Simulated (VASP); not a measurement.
Wanted: the native input for a VASP 6.6.1 run.

```yaml
Task: single point
Functional: BLYP
Potentials_or_basis: VASP PAW PBE potentials, release 64 (Sc_sv)
Cutoff: 520 eV
k_mesh: 13 × 13 × 9
Occupations: fermi-dirac, width 0.1 eV
Spin: no spin polarisation
Dipole_correction: no
Further_INCAR_settings: ALGO = Normal; EDIFF = 1e-07; NBANDS = 18
```

The structure of Sc lies in POSCAR:

```
Sc
1.0
   -2.9573302409      2.9571202113      1.6196616177
    2.9571202113     -2.9573302409      1.6196616177
    2.9571500603      2.9571500603     -1.6200462874
Sc
2
Direct
    0.9999983892      0.0000016108      0.0000000000
    0.7500016108      0.2499983892      0.5000000000
```

One way to write it, as run:

INCAR

```
PREC = Accurate
ENCUT = 520
EDIFF = 1E-7
ISMEAR = -1
SIGMA = 0.1
LREAL = F
LASPH = T
NELM = 100
ALGO = Normal
ISIF = 2
LWAVE = F
LCHARG = F
GGA = B5
ALDAX = 1.0
AGGAX = 1.0
AGGAC = 1.0
ALDAC = 0.0
NBANDS = 18
```

KPOINTS

```
regular mesh
0
Gamma
  13 13 9
```

Potentials or basis: VASP PAW PBE potentials, release 64 (Sc_sv).

Command:

```bash
$ cat potpaw_PBE.64/Sc_sv/POTCAR > POTCAR
$ mpirun -np 1 vasp_std > vasp.out
```

Results of the run:

| Quantity | Value |
| --- | --- |
| Pressure | -3.9 GPa |
| Band gap on the k mesh | zero (bands 11 and 12 overlap by 0.76 eV) |

Caveat: the cell stands under tension; the PAW data sets were made with another functional, which shifts forces and pressure a little.

Run time: 4.1 min on 1 thread of Intel(R) Xeon(R) 6975P-C (Granite Rapids), on a shared host, peak memory 0.46 GiB.
